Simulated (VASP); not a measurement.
Wanted: the native input for a VASP 6.6.1 run.

| Property | Result |
| --- | --- |
| Task | single point |
| Functional | LDA |
| Potentials or basis | VASP PAW LDA potentials, release 64 (Al, N) |
| Cutoff | 520 eV |
| k mesh | 12 × 12 × 6 |
| Occupations | gaussian, width 0.02 eV |
| Spin | no spin polarisation |
| Dipole correction | no |
| Further INCAR settings | ALGO = Normal; EDIFF = 1e-06; NBANDS = 16 |

The structure of AlN lies in POSCAR:

```
AlN
1.0
    3.0888692429      0.0000000000      0.0000000000
   -1.5444346215      2.6750392333      0.0000000000
    0.0000000000      0.0000000000      4.9428802636
Al N
2 2
Direct
    0.3333333333      0.6666666667      0.0014967962
    0.6666666667      0.3333333333      0.5014967962
    0.3333333333      0.6666666667      0.3835032038
    0.6666666667      0.3333333333      0.8835032038
```

One way to write it, as run:

INCAR

```
PREC = Accurate
ENCUT = 520
EDIFF = 1E-6
ISMEAR = 0
SIGMA = 0.02
LREAL = False
LASPH = True
NELM = 60
ALGO = Normal
ISIF = 2
LWAVE = False
LCHARG = True
GGA = CA
LELF = True
LVHAR = True
NBANDS = 16
```

KPOINTS

```
Automatic mesh
0
Gamma
  12 12 6
```

Potentials or basis: VASP PAW LDA potentials, release 64 (Al, N).

Run with:

```sh
$ cat potpaw_LDA.64/Al/POTCAR potpaw_LDA.64/N/POTCAR > POTCAR
$ mpirun -np 1 vasp_std > vasp.out
```

Results of the run:

```yaml
Pressure: 0.6 GPa
Band_gap_on_the_k_mesh: 4.42 eV
```

Wall time 38 s on 1 thread of AMD EPYC 7R13 Processor (Zen 3), with other jobs on the host, peak memory 0.13 GiB.
